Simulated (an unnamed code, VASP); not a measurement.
## One calculation of Li2H, two programs

Contents of INCAR:

```
SYSTEM = Li2H
PREC = Accurate
ENCUT = 910
EDIFF = 1E-7
ISMEAR = 0
SIGMA = 0.1
LREAL = .FALSE.
LASPH = .TRUE.
NELM = 120
ALGO = Normal
ISIF = 3
LWAVE = .FALSE.
LCHARG = .FALSE.
GGA = PE
IBRION = 2
NSW = 90
EDIFFG = -0.04
GGA_COMPAT = .FALSE.
NELMIN = 4
```

File KPOINTS:

```
regular mesh
0
G
  6 6 4
  0 0 0
```

The input POSCAR:

```
Li2H
1.0
    3.1939784800      0.0000000000      0.0000000000
    0.0000000000      3.1939784800      0.0000000000
    0.0000000000      0.0000000000      5.3201900300
Li H
4 2
Direct
    0.0000000000      0.0000000000      0.0000000000
    0.5000000000      0.5000000000      0.0000000000
    0.5000000000      0.0000000000      0.6700000200
    0.0000000000      0.5000000000      0.3299999800
    0.5000000000      0.0000000000      0.2649999900
    0.0000000000      0.5000000000      0.7350000100
```

Input for the unnamed code:

```yaml
crystal:
  lattice:
    - [3.19397848, 0.0, 0.0]
    - [0.0, 3.19397848, 0.0]
    - [0.0, 0.0, 5.32019003]
  atoms:
    - { symbol: Li, position: [0.0, 0.0, 0.0] }
    - { symbol: Li, position: [0.5, 0.5, 0.0] }
    - { symbol: Li, position: [0.5, 0.0, 0.67000002] }
    - { symbol: Li, position: [0.0, 0.5, 0.32999998] }
    - { symbol: H, position: [0.5, 0.0, 0.26499999] }
    - { symbol: H, position: [0.0, 0.5, 0.73500001] }
basis:
  ecutwfc: 420
kpoints:
  mp_grid: { grid: [6, 6, 4] }
hamiltonian:
  xc: pbe
scf:
  occupations: { method: gaussian, width: 0.1 }
  lower_state_search: "off"
output:
  forces: true
  stress: true
  eigenvalues: true
relax:
  adjacent_minimum: "off"
  f_tol: 0.04
  max_steps: 70
  cell: { stress_tol: 0.4 }
```

Change from the starting cell: species swapped into the Mn2As type (P4/nmm, No. 129).

Alike in both runs: task relaxation of cell and atoms; functional PBE; k mesh 6 × 6 × 4; occupations gaussian, width 0.1 eV; no spin polarisation.

|  | VASP | unnamed code |
| --- | --- | --- |
| version | VASP 6.6.1 | unnamed code |
| potentials or method | VASP PAW PBE potentials, release 64 (Li_sv, H_h), cutoff 910 eV | scalar-relativistic, plane waves, PAW |
| valence electrons in the cell | 14 | 14 |

VASP gave:

```
gap on the k mesh at the Fermi level, each at its own relaxed structure (eV) : none
relaxed volume (Å³/atom)                                                     : 11.24
relaxed cell length with the largest relative difference (Å)                 : 4.198
```

Question: Which values does the unnamed code return?

Answer: gap on the k mesh at the Fermi level, each at its own relaxed structure (eV): none; relaxed volume (Å³/atom): 11.42; relaxed cell length with the largest relative difference (Å): 4.239.

A gap of «none» marks a metal or a gap that the smearing closes.

Noted on VASP's run: the volume moved by over 15 %.

How long it took:

|  | unnamed code | VASP |
| --- | --- | --- |
| wall time | 17 s | not given |
| run on | 1 thread | 1 core |
| processor | Arm Neoverse V2 | Intel Xeon Platinum 8375C (Ice Lake) |
| launch command | `dft run input.yaml --threads 1 --pin off --max-ram 2048MiB --backend cpu --events-out ev --progress --plain --runs-dir out` | `mpirun -np 1 vasp_std > vasp.out` |

Each time is that of a single run on a shared host, so it is rough. The unnamed code's time covers its whole relaxation, of 14 steps. The unnamed code was a development build.
